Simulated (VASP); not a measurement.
# MnPt2 (P-3m1) in VASP: single point with PBE

Aim: the single point of MnPt2 with PBE.

All numbers are computed with VASP 6.6.1; they aren't measurements. Logs are shortened: lines on timing, memory, paths and dates and some standing lists are left out, and cuts for length are marked.

## Step 1: The cell of the first run

The structure is trigonal, space group P-3m1 (No. 164). Conventional cell: a = 2.757 Å, b = 2.757 Å, c = 7.001 Å, α = 90.00°, β = 90.00°, γ = 120.00°. Within 3.6 Å of Mn (site symmetry -3m) lie 6 Pt at 2.73 Å and 6 Mn at 2.76 Å. Pt (site symmetry 3m) has 3 Mn at 2.73 Å and 9 Pt at 2.76 to 3.02 Å within 3.6 Å.

## Step 2: Single point, PBE, collinear spin, ferromagnetic start

Input file INCAR:

```
  PREC = Accurate
  ENCUT = 520
  EDIFF = 1E-7
  ISMEAR = 0
  SIGMA = 0.15
  LREAL = False
  LASPH = True
  NELM = 150
  ALGO = Fast
  ISIF = 2
  LWAVE = False
  LCHARG = False
  ISPIN = 2
  MAGMOM = 4.12 0.35 0.35
  LORBIT = 11
  LMAXMIX = 4
  GGA = PE
  NBANDS = 28
  KPAR = 2
```

Input file KPOINTS:

```
regular mesh
0
Gamma
  24 24 8
```

Input file POSCAR:

```
MnPt2
1.0
    2.7570525340      0.0000000000      0.0000000000
   -1.3785262670      2.3876775340      0.0000000000
    0.0000000000      0.0000000000      7.0008311313
Mn Pt
1 2
Direct
    0.0000000000      0.0000000000      0.0000000000
    0.3333333333      0.6666666667      0.6835868559
    0.6666666667      0.3333333333      0.3164131441
```

Potentials or basis: VASP PAW PBE potentials, release 64 (Mn_pv, Pt).

Started as:

```
> cat potpaw_PBE.64/Mn_pv/POTCAR potpaw_PBE.64/Pt/POTCAR > POTCAR
> mpirun -np 2 vasp_std > vasp.out
```

OUTCAR:

```text
PREC = Accurate
   ENCUT = 520
   EDIFF = 1E-7
   ISMEAR = 0
   LREAL = False
   LASPH = True
   NELM = 150
   ISIF = 2
   ISPIN = 2
   LORBIT = 11
   GGA = PE

 ion  position               nearest neighbor table
   1  0.000  0.000  0.000-   2 2.73   3 2.73   2 2.73   3 2.73   3 2.73   2 2.73
   2  0.333  0.667  0.684-   1 2.73   1 2.73   1 2.73   3 3.02   3 3.02   3 3.02
   3  0.667  0.333  0.316-   1 2.73   1 2.73   1 2.73   2 3.02   2 3.02   2 3.02

  LATTYP: Found a hexagonal cell.
 ALAT       =     2.7570525340
 C/A-ratio  =     2.5392447351

  Lattice vectors:

 A1 = (   2.7570525340,   0.0000000000,   0.0000000000)
 A2 = (  -1.3785262670,   2.3876775340,   0.0000000000)
 A3 = (   0.0000000000,   0.0000000000,   7.0008311313)

Analysis of symmetry for initial positions (statically):
=====================================================================
 Subroutine PRICEL returns:
 Original cell was already a primitive cell.

 Routine SETGRP: Setting up the symmetry group for a
 hexagonal supercell.

 Subroutine GETGRP returns: Found 12 space group operations
 (whereof 12 operations were pure point group operations)
 out of a pool of 24 trial point group operations.

The static configuration has the point symmetry D_3d.

Analysis of symmetry for dynamics (positions and initial velocities):
=====================================================================
 Subroutine PRICEL returns:
 Original cell was already a primitive cell.

 Routine SETGRP: Setting up the symmetry group for a
 hexagonal supercell.

 Subroutine GETGRP returns: Found 12 space group operations
 (whereof 12 operations were pure point group operations)
 out of a pool of 24 trial point group operations.

The dynamic configuration has the point symmetry D_3d.

Analysis of structural, dynamic, and magnetic symmetry:
=====================================================================
 Subroutine PRICEL returns:
 Original cell was already a primitive cell.

 Routine SETGRP: Setting up the symmetry group for a
 hexagonal supercell.

 Subroutine GETGRP returns: Found 12 space group operations
 (whereof 12 operations were pure point group operations)
 out of a pool of 24 trial point group operations.

The overall configuration has the point symmetry D_3d.

 Subroutine INISYM returns: Found 12 space group operations
 (whereof 12 operations are pure point group operations),
 and found     1 'primitive' translations

----------------------------------------------------------------------------------------

                                     Primitive cell

  volume of cell :      46.0861

  direct lattice vectors                    reciprocal lattice vectors
     2.757052534  0.000000000  0.000000000     0.362706183  0.209408512  0.000000000
    -1.378526267  2.387677534  0.000000000     0.000000000  0.418817024  0.000000000
     0.000000000  0.000000000  7.000831131     0.000000000  0.000000000  0.142840183

  length of vectors
     2.757052534  2.757052534  7.000831131     0.418817024  0.418817024  0.142840183

  position of ions in fractional coordinates (direct lattice)
     0.000000000  0.000000000  0.000000000
     0.333333333  0.666666667  0.683586856
     0.666666667  0.333333333  0.316413144

  ion indices of the primitive-cell ions
   primitive index   ion index
                 1           1
                 2           2
                 3           3

----------------------------------------------------------------------------------------

 KPOINTS: regular mesh

Automatic generation of k-mesh.
 Grid dimensions read from file:
 generate k-points for:   24   24    8

 Generating k-lattice:

  Cartesian coordinates                     Fractional coordinates (reciprocal lattice)
     0.015112758  0.008725355  0.000000000     0.041666667 -0.000000000  0.000000000
     0.000000000  0.017450709  0.000000000     0.000000000  0.041666667  0.000000000
     0.000000000  0.000000000  0.017855023     0.000000000  0.000000000  0.125000000

  Length of vectors
     0.017450709  0.017450709  0.017855023

  Shift w.r.t. Gamma in fractional coordinates (k-lattice)
     0.000000000  0.000000000  0.000000000

 Subroutine IBZKPT returns following result:
 ===========================================

 Found    449 irreducible k-points:

 Following reciprocal coordinates:
            Coordinates               Weight
  0.000000  0.000000  0.000000      1.000000
  0.041667  0.000000  0.000000      6.000000
  0.083333  0.000000  0.000000      6.000000
  0.125000  0.000000  0.000000      6.000000
  0.166667  0.000000  0.000000      6.000000
  0.208333  0.000000  0.000000      6.000000
[... 16 lines left out ...]
  0.416667  0.041667  0.000000     12.000000
  0.458333  0.041667  0.000000     12.000000
 [... further k-points ...]
   k-points           NKPTS =    449   k-points in BZ     NKDIM =    449   number of bands    NBANDS=     28
   number of dos      NEDOS =    301   number of ions     NIONS =      3
   total plane-waves  NPLWV =  31104
   dimension x,y,z NGX =    24 NGY =   24 NGZ =   54
   dimension x,y,z NGXF=    48 NGYF=   48 NGZF=  108
   ions per type =               1   2
   NGX,Y,Z   is equivalent  to a cutoff of  14.47, 14.47, 12.82 a.u.
   NGXF,Y,Z  is equivalent  to a cutoff of  28.94, 28.94, 25.65 a.u.
 SYSTEM =  unknown system
   PREC   = accura    normal or accurate (medium, high low for compatibility)
   ISTART =      0    job   : 0-new  1-cont  2-samecut
   ICHARG =      2    charge: 1-file 2-atom 10-const
   ISPIN  =      2    spin polarized calculation?
   LNONCOLLINEAR =      F non collinear calculations
   LSORBIT =      F    spin-orbit coupling
   LASPH  =      T    aspherical Exc in radial PAW
   ENCUT  =  520.0 eV  38.22 Ry    6.18 a.u.   5.13  5.13 13.02*2*pi/ulx,y,z
   NELM   =    150;   NELMIN=  2; NELMDL= -5     # of ELM steps
   EDIFF  = 0.1E-06   stopping-criterion for ELM
   LREAL  =      F    real-space projection
   EDIFFG = 0.1E-05   stopping-criterion for IOM
   NSW    =      0    number of steps for IOM
   IBRION =     -1    ionic relax: 0-MD 1-quasi-New 2-CG
   NFREE  =      0    steps in history (QN), initial steepest desc. (CG)
   ISIF   =      2    stress and relaxation
   ISYM   =      2    0-nonsym 1-usesym 2-fastsym
   POTIM  = 0.5000    time-step for ionic-motion
   TEBEG  =    0.0;   TEEND  =   0.0 temperature during run
   PSTRESS=    0.0 pullay stress
   NELECT =      33.0000    total number of electrons
   NUPDOWN=      -1.0000    fix difference up-down
   EMIN   =  10.00;   EMAX   =-10.00  energy-range for DOS
   EFERMI =   0.00;   METHOD = LEGACY
   ISMEAR =     0;   SIGMA  =   0.15  broadening in eV -4-tet -1-fermi 0-gaus
   EFERMI_NEDOS =   21; number of points for ismear=-14 and -15
   IALGO  =     68    algorithm
   IMIX   =      4    mixing-type and parameters
     AMIX     =   0.40;   BMIX     =  1.00
     AMIX_MAG =   1.60;   BMIX_MAG =  1.00
  volume/ion in A,a.u.               =      15.36       103.67
  Fermi-wavevector in a.u.,A,eV,Ry     =   1.464612  2.767716 29.185714  2.145089
  Thomas-Fermi vector in A             =   2.580568
   LORBIT       =     11    0 simple, 1 ext, 2 COOP (PROOUT), +10 PAW based schemes
   GGA     = PE    functional components
   LHFCALC =     F    Hartree Fock is set to
   AEXX    =    0.0000 exact exchange contribution
   IVDW    =     0    specifies the selected vdW correction
   LEPSILON=     F    determine dielectric tensor
   LRPA    =     F    only Hartree local field effects (RPA)
 spin polarized calculation
 RMM-DIIS sequential band-by-band and
 Gauss-broadening in eV      SIGMA  =   0.15
  energy-cutoff  :      520.00
  volume of cell :       46.09
 maximum number of plane-waves:      1256
 NGX is ok and might be reduce to    24

 number of electron      33.0000005 magnetization       4.2925049

 Free energy of the ion-electron system (eV)
  ---------------------------------------------------
  ext. energy  EPLUGINS =         0.00000000
  ---------------------------------------------------
  free energy    TOTEN  =       -21.67521987 eV

  energy without entropy =      -21.64253942  energy(sigma->0) =      -21.65887964

 E-fermi :   9.5376     XC(G=0): -12.8620

 val. band max:        9.5375554037   @ k =   0.4167   0.1250   0.0000
 cond. band min:       9.5390959611   @ k =   0.0000   0.0000   0.3750
 fundamental gap:      0.0015405573
 Fermi energy:         9.5376416979

 spin component 1

 k-point     1 :       0.0000    0.0000    0.0000
  band No.  band energies     occupation
      1     -40.0214      1.00000
      2     -39.9483      1.00000
      3     -39.9483      1.00000
      4       0.2258      1.00000
      5       2.0773      1.00000
      6       3.4770      1.00000
[... 20 lines left out ...]
     27      29.4640      0.00000
[... 691 lines left out ...]
      6       3.7179      1.00000
[... 20 lines left out ...]
     27      22.3971      0.00000
     28      25.4414      0.00000

 [... further k-points ...]

 spin component 2

 k-point     1 :       0.0000    0.0000    0.0000
  band No.  band energies     occupation
      1     -36.1239      1.00000
      2     -36.0118      1.00000
      3     -36.0118      1.00000
      4       0.4207      1.00000
      5       2.1645      1.00000
      6       4.1464      1.00000
[... 20 lines left out ...]
     27      30.0019      0.00000
[... 691 lines left out ...]
      6       4.0788      1.00000
[... 20 lines left out ...]
     27      22.9721      0.00000
     28      25.9222      0.00000

 [... further k-points ...]

------------------------ aborting loop because EDIFF is reached ----------------------------------------

  FORCE on cell =-STRESS in cart. coord.  units (eV):
  Direction    XX          YY          ZZ          XY          YZ          ZX
  --------------------------------------------------------------------------------------
  -------------------------------------------------------------------------------------
  Total        0.9941589      0.9941589     -2.7557556      0.0000000      0.0000000     -0.0000000
  in kB       34.5617792     34.5617792    -95.8034081      0.0000000      0.0000000     -0.0000000
  external PRESSURE =      -8.8932833 kB  Pullay stress =       0.0000000 kB

 VOLUME and BASIS-vectors are now :
 -----------------------------------------------------------------------------
  energy-cutoff  :      520.00
  volume of cell :       46.09
      direct lattice vectors                 reciprocal lattice vectors
     2.757052534  0.000000000  0.000000000     0.362706183  0.209408512  0.000000000
    -1.378526267  2.387677534  0.000000000     0.000000000  0.418817024  0.000000000
     0.000000000  0.000000000  7.000831131     0.000000000  0.000000000  0.142840183

 POSITION                                       TOTAL-FORCE (eV/Angst)
 -----------------------------------------------------------------------------------
      0.00000      0.00000      0.00000        -0.000000      0.000000      0.000000
     -0.00000      1.59179      4.78568        -0.000000      0.000000      0.058204
      1.37853      0.79589      2.21515         0.000000     -0.000000     -0.058204
 -----------------------------------------------------------------------------------
    total drift:                               -0.000000      0.000000      0.000000

  FREE ENERGIE OF THE ION-ELECTRON SYSTEM (eV)
  ---------------------------------------------------
  free  energy   TOTEN  =       -21.6752198661 eV

  energy  without entropy=      -21.6425394156  energy(sigma->0) =      -21.65887964

 total charge

# of ion       s       p       d       tot
------------------------------------------
    1        0.310   6.244   4.989  11.543
    2        0.659   0.555   8.033   9.248
    3        0.659   0.555   8.033   9.248
--------------------------------------------------
tot          1.628   7.355  21.055  30.038

 magnetization (x)

# of ion       s       p       d       tot
------------------------------------------
    1        0.012   0.029   3.637   3.678
    2       -0.017  -0.006   0.241   0.219
    3       -0.017  -0.006   0.241   0.219
--------------------------------------------------
tot         -0.023   0.018   4.120   4.115
```

Run time: 7.7 min. Hardware: 2 MPI ranks of AMD EPYC 9R45 (Zen 5), shared host; peak memory 0.84 GiB.

Results:

| Item | Value |
| --- | --- |
| Free energy | -21.6752 eV |
| Pressure | -0.9 GPa |
| Largest force | 0.058 eV/Å |
| Net moment | 4.29 μB per cell |
| Site moments | Mn +3.68; Pt +0.22 μB |
| Valence electrons inside the program's atomic spheres | Mn 11.54; Pt 9.25 |

Forces on the atoms (eV/Å):
```
Mn   0.000  0.000  0.000
Pt   0.000  0.000  0.058
Pt   0.000  0.000 -0.058
```

Stress tensor (GPa, compression positive):
```
 3.46  0.00  0.00
 0.00  3.46  0.00
 0.00  0.00 -9.58
```

Levels at points of the mesh, in eV from the Fermi level:
Spin up:
```tsv
k point	band 15	band 16	band 17	band 18	band 19	band 20	band 21	band 22	band 23	band 24
(0.00, 0.00, 0.00)	-2.40	-1.49	-1.49	-0.85	-0.85	-0.68	-0.68	8.17	9.26	15.46
(0.50, 0.00, 0.00)	-0.27	-0.05	0.27	0.36	1.79	1.84	2.11	6.02	6.08	8.49
(0.00, 0.00, 0.50)	-1.51	-1.51	-1.34	-1.34	-0.63	-0.26	-0.26	4.68	13.02	15.12
(0.50, 0.00, 0.50)	-0.62	-0.43	-0.33	0.29	0.33	2.23	3.00	5.49	7.92	8.50
```
Spin down:
| k point | band 12 | band 13 | band 14 | band 15 | band 16 | band 17 | band 18 | band 19 |
| --- | --- | --- | --- | --- | --- | --- | --- | --- |
| (0.00, 0.00, 0.00) | -2.84 | -1.39 | -1.39 | -0.71 | -0.71 | 0.23 | 1.32 | 1.32 |
| (0.50, 0.00, 0.00) | -0.97 | -0.12 | 0.46 | 0.50 | 1.85 | 1.97 | 2.40 | 2.67 |
| (0.00, 0.00, 0.50) | -1.20 | -1.20 | -0.98 | -0.98 | -0.40 | -0.23 | 1.35 | 1.35 |
| (0.50, 0.00, 0.50) | -0.98 | -0.06 | 0.46 | 0.52 | 0.64 | 1.46 | 2.19 | 3.13 |

Caveat: the stress differs along the axes, from -10 to 3 GPa; spin-orbit coupling is left out, which moves the levels of the heavy elements.
